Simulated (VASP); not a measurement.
MgH16Cl2O8, 27 atoms in the cell. The cell holds a disordered packing, 27 atoms: a = 6.956 Å, b = 6.956 Å, c = 6.956 Å, α = 90.00°, β = 90.00°, γ = 90.00°. 

| Property | Result |
| --- | --- |
| Program | VASP 6.6.1 |
| Task | single point |
| Functional | PBE |
| Dispersion | D3(BJ) |
| Potentials or basis | VASP PAW PBE potentials, release 64 (O, H, Mg, Cl) |
| Cutoff | 520 eV |
| k mesh | 1 × 1 × 1 |
| Occupations | fermi-dirac, width 0.05 eV |
| Spin | no spin polarisation |
| Dipole correction | no |
| Further INCAR settings | ALGO = Normal; EDIFF = 1e-06; NBANDS = 59 |

Potentials or basis: VASP PAW PBE potentials, release 64 (O, H, Mg, Cl).

Command:

```sh
$ cat potpaw_PBE.64/O/POTCAR potpaw_PBE.64/H/POTCAR potpaw_PBE.64/Mg/POTCAR potpaw_PBE.64/Cl/POTCAR > POTCAR
$ mpirun -np 1 vasp_gam > vasp.out
```

Hardware: 1 thread of Intel Xeon 8481C, on a shared host.

Question: How long does it take, and how much memory?

Answer: Run time: 38 s on 1 thread of Intel Xeon 8481C (shared host), peak memory 0.38 GiB. Counts: scf iterations 16, k points 1.
